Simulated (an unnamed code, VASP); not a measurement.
# In2O3 in VASP and in the unnamed code

Contents of POSCAR:

```
In2O3
1.0
    2.8916334180      1.6694853323      4.9747553814
   -2.8916334180      1.6694853323      4.9747553814
    0.0000000000     -3.3389706646      4.9747553814
In O
4 6
Direct
    0.3570704061      0.3570704061      0.3570704061
    0.1429295939      0.1429295939      0.1429295939
    0.6429295939      0.6429295939      0.6429295939
    0.8570704061      0.8570704061      0.8570704061
    0.5465740402      0.9534259598      0.2500000000
    0.2500000000      0.5465740402      0.9534259598
    0.9534259598      0.2500000000      0.5465740402
    0.4534259598      0.0465740402      0.7500000000
    0.7500000000      0.4534259598      0.0465740402
    0.0465740402      0.7500000000      0.4534259598
```

File INCAR.step1:

```
SYSTEM = In2O3
PREC = Accurate
ENCUT = 520
ISMEAR = 0
SIGMA = 0.05
LREAL = .FALSE.
LASPH = .TRUE.
NELM = 60
NBANDS = 55
GGA = PE
ALGO = Normal
EDIFF = 1E-4
LWAVE = .TRUE.
LCHARG = .FALSE.
```

INCAR.step2

```
SYSTEM = In2O3
PREC = Accurate
ENCUT = 520
EDIFF = 1E-7
ISMEAR = 0
SIGMA = 0.05
LREAL = .FALSE.
LASPH = .TRUE.
NELM = 60
ALGO = Normal
ISIF = 2
LWAVE = .FALSE.
LCHARG = .FALSE.
METAGGA = R2SCAN
LMIXTAU = .TRUE.
NBANDS = 55
ISTART = 1
```

Contents of KPOINTS:

```
regular mesh
0
G
  6 6 6
  0 0 0
```

Input for the unnamed code:

```yaml
crystal:
  lattice:
    - [2.891633418, 1.6694853323, 4.9747553814]
    - [-2.891633418, 1.6694853323, 4.9747553814]
    - [0.0, -3.3389706646, 4.9747553814]
  atoms:
    - { symbol: In, position: [0.3570704061, 0.3570704061, 0.3570704061] }
    - { symbol: In, position: [0.1429295939, 0.1429295939, 0.1429295939] }
    - { symbol: In, position: [0.6429295939, 0.6429295939, 0.6429295939] }
    - { symbol: In, position: [0.8570704061, 0.8570704061, 0.8570704061] }
    - { symbol: O, position: [0.5465740402, 0.9534259598, 0.25] }
    - { symbol: O, position: [0.25, 0.5465740402, 0.9534259598] }
    - { symbol: O, position: [0.9534259598, 0.25, 0.5465740402] }
    - { symbol: O, position: [0.4534259598, 0.0465740402, 0.75] }
    - { symbol: O, position: [0.75, 0.4534259598, 0.0465740402] }
    - { symbol: O, position: [0.0465740402, 0.75, 0.4534259598] }
basis:
  ecutwfc: 500
kpoints:
  mp_grid: { grid: [6, 6, 6] }
hamiltonian:
  xc: r2scan
scf:
  occupations: { method: gaussian, width: 0.05 }
output:
  forces: true
  stress: true
  eigenvalues: true
```

Change from the starting cell: strain +0.050 along x and y, +0.025 along z, atoms carried along.

Alike in both runs: task single point; functional r2SCAN; k mesh 6 × 6 × 6; occupations gaussian, width 0.05 eV; no spin polarisation.

|  | VASP | unnamed code |
| --- | --- | --- |
| version | VASP 6.6.1 | unnamed code |
| potentials or method | VASP PAW PBE potentials, release 64 (In_d, O) | scalar-relativistic, plane waves, PAW |
| plane-wave cutoff (eV) | 520 | 500 |
| valence electrons in the cell | 88 | 88 |

```tsv
	VASP	unnamed code	unnamed code less VASP
gap on the k mesh at the Fermi level (eV)	0.93	0.93	-0.002
least direct gap on the mesh (eV)	1.11	1.10	-0.002
pressure (GPa)	-16.3	-16.9	-0.64
traceless stress, the component that is largest in VASP (GPa)	4.05	4.14	+0.089
rms of the force components (eV/Å)	0.026	0.031	+0.0046
```

VASP's potentials were made for PBE, not for r2SCAN. Atom by atom the forces differ by 0.005 eV/Å (rms over components).

How long it took:

- unnamed code: 4.6 s of wall time on 2 threads of an AMD EPYC 9R45 (Zen 5), started by `dft run input.yaml --threads 2 --pin off --max-ram 5120MiB --backend cpu --events-out ev --progress --plain --runs-dir out`.

Each time is that of a single run on a host shared with other jobs, which can slow it. A time includes anything else that the run computed. The unnamed code was a development build. These times show the scale of the cost.
